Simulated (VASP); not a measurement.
## TaN: relaxation of cell and atoms with LDA

TaN:

```
CELL_PARAMETERS angstrom
3.04800 0.00000 0.00000
-1.52400 2.63965 0.00000
0.00000 0.00000 4.91800
ATOMIC_POSITIONS crystal
Ta 0.00000 0.00000 0.00000
Ta 0.00000 0.00000 0.50000
N 0.33333 0.66667 0.25000
N 0.66667 0.33333 0.75000
```

| Item | Value |
| --- | --- |
| Program | VASP 6.6.1 |
| Task | relaxation of cell and atoms |
| Functional | LDA |
| Potentials or basis | VASP PAW LDA potentials, release 64 (Ta_pv, N) |
| Cutoff | 600 eV |
| k mesh | 6 × 6 × 4 |
| Occupations | gaussian, width 0.1 eV |
| Spin | no spin polarisation |
| Dipole correction | no |
| Further INCAR settings | ALGO = Normal; EDIFF = 1e-06; IBRION = 2; EDIFFG = -0.05; NSW = 100; ISIF = 3 |

| Item | Value |
| --- | --- |
| Relaxed volume | 10.43 Å³/atom |
| Relaxed cell | a = 2.876 Å, b = 2.876 Å, c = 5.823 Å, α = 90.00°, β = 90.00°, γ = 120.00° |
| Space group after relaxing (to 0.1 Å) | P6_3/mmc (No. 194) |
| Energy gained by relaxing | 587.0 meV/atom |
| Ionic steps | 11 |
| Pressure after relaxing | 0.4 GPa |
| Band gap on the k mesh | zero (bands 16 and 17 overlap by 0.84 eV) |

Stress tensor (GPa, compression positive):
```
0.57 0.00 0.00
0.00 0.57 0.00
0.00 0.00 0.07
```

The path:
| step | energy change (eV) | largest force (eV/Å) | pressure (GPa) | volume (Å³) |
| --- | --- | --- | --- | --- |
| 1 | 0.0000 | 0.0000 | 43.37 | 39.57 |
| 2 | 1.0162 | 0.0000 | -57.91 | 56.10 |
| 3 | -1.2681 | 0.0000 | -22.91 | 46.13 |
| 4 | -1.6088 | 0.0000 | -9.44 | 42.67 |
| 5 | -2.1740 | 0.0000 | -19.41 | 44.22 |
| 6 | -2.1709 | 0.0000 | -20.20 | 44.40 |
| 7 | -1.7229 | 0.0000 | 50.82 | 37.56 |
| 8 | -2.3475 | 0.0000 | -0.89 | 41.87 |
| 9 | -2.3477 | 0.0000 | -0.26 | 41.80 |
| 10 | -2.3476 | 0.0000 | 0.21 | 41.75 |
| 11 | -2.3479 | 0.0000 | 0.40 | 41.71 |

Final structure:
```yaml
crystal:
  lattice:
    - [2.87589, 0.00000, 0.00000]
    - [-1.43794, 2.49059, 0.00000]
    - [0.00000, 0.00000, 5.82348]
  atoms:
    - { symbol: Ta, position: [0.00000, 0.00000, 0.00000] }
    - { symbol: Ta, position: [0.00000, 0.00000, 0.50000] }
    - { symbol: N, position: [0.33333, 0.66667, 0.25000] }
    - { symbol: N, position: [0.66667, 0.33333, 0.75000] }
```

Levels at points of the mesh, in eV from the Fermi level:
| k point | band 14 | band 15 | band 16 | band 17 | band 18 | band 19 |
| --- | --- | --- | --- | --- | --- | --- |
| (0.00, 0.00, 0.00) | -1.85 | -1.85 | -0.15 | -0.15 | 0.68 | 0.68 |
| (0.50, 0.00, 0.00) | -3.79 | -2.66 | -2.11 | 3.09 | 4.48 | 5.24 |
| (0.00, 0.00, 0.50) | -3.86 | -0.55 | -0.55 | 1.16 | 1.16 | 1.16 |
| (0.50, 0.00, 0.50) | -4.34 | -2.14 | -2.14 | 4.29 | 4.29 | 5.18 |

Wall time 3.9 min on 1 thread of AMD EPYC 7R43 64-Core Processor (Zen 3), on a shared host, peak memory 0.12 GiB.

Caveat: the k points lie up to 0.42 Å⁻¹ apart in the final cell, too coarse for converged energies and pressures of a metal; a cell axis changed by over 15 % at a fixed basis, so the end point is rough; spin-orbit coupling is left out, which moves the levels of the heavy elements.
